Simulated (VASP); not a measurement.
Set up this calculation in VASP 6.6.1, as the native input.

```
Task                   : single point
Functional             : PBE
Potentials or basis    : VASP PAW PBE potentials, release 64 (Hf_pv, N)
Cutoff                 : 520 eV
k mesh                 : 12 × 12 × 12
Occupations            : methfessel-paxton, width 0.15 eV
Spin                   : non-collinear spin, zero start, spin-orbit coupling
Starting moments       : [[0.0, 0.0, 0.0], [0.0, 0.0, 0.0]] μB
Dipole correction      : no
Further INCAR settings : ALGO = Normal; EDIFF = 1e-06; NBANDS = 27
```

The structure of HfN lies in POSCAR:

```
HfN
1.0
    0.0000000000      2.2726372263      2.2726372263
    2.2726372263      0.0000000000      2.2726372263
    2.2726372263      2.2726372263      0.0000000000
Hf N
1 1
Direct
    0.5000000000      0.5000000000      0.5000000000
    0.0000000000      0.0000000000      0.0000000000
```

The input as run:

INCAR

```
PREC = Accurate ; ENCUT = 520
EDIFF = 1E-6 ; ISMEAR = 1
SIGMA = 0.15 ; LREAL = False
LASPH = True ; NELM = 150
ALGO = Normal ; ISIF = 2
LWAVE = False ; LCHARG = False
MAGMOM = 0 0 0 0 0 0 ; LORBIT = 11
LSORBIT = True ; GGA_COMPAT = False
LORBMOM = True ; LMAXMIX = 4
GGA = PE ; NBANDS = 27
```

KPOINTS

```
regular mesh
0
Gamma
  12 12 12
```

Potentials or basis: VASP PAW PBE potentials, release 64 (Hf_pv, N).

Run with:

```sh
$ cat potpaw_PBE.64/Hf_pv/POTCAR potpaw_PBE.64/N/POTCAR > POTCAR
$ mpirun -np 1 vasp_ncl > vasp.out
```

It gave:

```
Pressure                                              : -1.8 GPa
Net moment                                            : 0.00 μB per cell
Valence electrons inside the program's atomic spheres : Hf 8.62; N 3.73
```

Wall time 87 s on 1 thread of Oxide Virtual Turin-like Processor, with other jobs on the host, peak memory 0.21 GiB.
